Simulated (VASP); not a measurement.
## Cl: electric field gradients with PBE

Crystal: Cl.

```
Cl
1.0
     2.88410    0.00000    0.00000
     0.00000    2.88410    0.00000
     0.00000    0.00000    2.88410
Cl
1
Direct
  0.00000 0.00000 0.00000
```

```json
{
  "Program": "VASP 6.6.1",
  "Task": "electric field gradients",
  "Functional": "PBE",
  "Potentials or basis": "VASP PAW PBE potentials, release 64 (Cl)",
  "Cutoff": "520 eV",
  "k mesh": "18 × 18 × 18",
  "Occupations": "fermi-dirac, width 0.05 eV",
  "Spin": "no spin polarisation",
  "Dipole correction": "no",
  "Further INCAR settings": "ALGO = Normal; EDIFF = 1e-08; NBANDS = 10"
}
```

```
Pressure                                : -0.9 GPa
Band gap on the k mesh                  : zero (an odd number of electrons rules out a gap without spin polarisation)
Largest electric field gradient by atom : under 0.05 V/Å² on every atom
```

Levels at points of the mesh, in eV from the Fermi level:
```
           k point  band 2  band 3  band 4  band 5  band 6  band 7
(0.00, 0.00, 0.00)   -0.12   -0.12   -0.12    8.15   10.37   10.37
(0.50, 0.00, 0.00)   -4.81    0.45    0.45   11.62   11.87   13.18
(0.50, 0.50, 0.00)   -3.73   -3.73    0.95    6.75   13.54   16.52
(0.50, 0.50, 0.50)   -2.84   -2.84   -2.84    9.14    9.14    9.14
```

Wall time 15 s on 1 thread of Intel(R) Xeon(R) Processor (Emerald Rapids), with other jobs on the host, peak memory 0.16 GiB.

Caveat: an odd number of electrons without spin polarisation forces a metal; a magnetic or distorted state may lie lower.
